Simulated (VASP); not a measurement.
Input of a VASP 6.6.1 run:

INCAR

```
SYSTEM = MgSi128
PREC     = Accurate       ! precision mode
ENCUT    = 400            ! plane-wave cutoff, eV
EDIFF    = 1E-6           ! SCF threshold, eV
ISMEAR   = -1             ! smearing method
SIGMA    = 0.05           ! smearing width, eV
LREAL    = Auto         
LASPH    = .TRUE.         ! aspherical terms in the spheres
NELM     = 120            ! most SCF steps
ALGO     = Normal         ! electronic algorithm
ISIF     = 2              ! what is computed and relaxed
LWAVE    = .FALSE.        ! write WAVECAR
LCHARG   = .FALSE.        ! write CHGCAR
GGA      = PS             ! functional
NELECT   = 512.0        
ISYM     = -1           
NBANDS   = 327            ! bands
GGA_COMPAT= .FALSE.
```

The input KPOINTS:

```
explicit points
1
Reciprocal
  0.25000000   0.25000000   0.25000000 1
```

The input POSCAR:

```
MgSi128
1.0
    0.0000000000     10.8655790000     10.8655790000
   10.8655790000      0.0000000000     10.8655790000
   10.8655790000     10.8655790000      0.0000000000
Si Mg
128 1
Direct
    0.9998110000      0.0000920000      0.0000320000
    0.4991040000      0.9994380000      0.0022020000
    0.9991450000      0.4993980000      0.0022030000
    0.9999990000      0.0002960000      0.4995620000
    0.2494990000      0.2497270000      0.2504710000
    0.4991660000      0.4994440000      0.0027360000
[... 121 lines left out ...]
    0.5629800000      0.8125470000      0.8130930000
    0.4376130000      0.4379400000      0.6877720000
```

Potentials or basis: VASP PAW PBE potentials, release 64 (Si, Mg).

Command:

```sh
$ cat potpaw_PBE.64/Si/POTCAR potpaw_PBE.64/Mg/POTCAR > POTCAR
$ mpirun -np 1 vasp_std > vasp.out
```

(1) Estimate the largest force.

## Answers

(1) 0.007 eV/Å.

Caveat: the cell carries a net charge on a neutralising background, which shifts energy and pressure; the PAW data sets were made with another functional, which shifts forces and pressure a little.

Run time: the PBEsol single point behind this (129 atoms in its input) took 42 min of wall time on one MPI rank of Intel Xeon Platinum 8259CL (Skylake/Cascade Lake). The host was shared with other jobs.
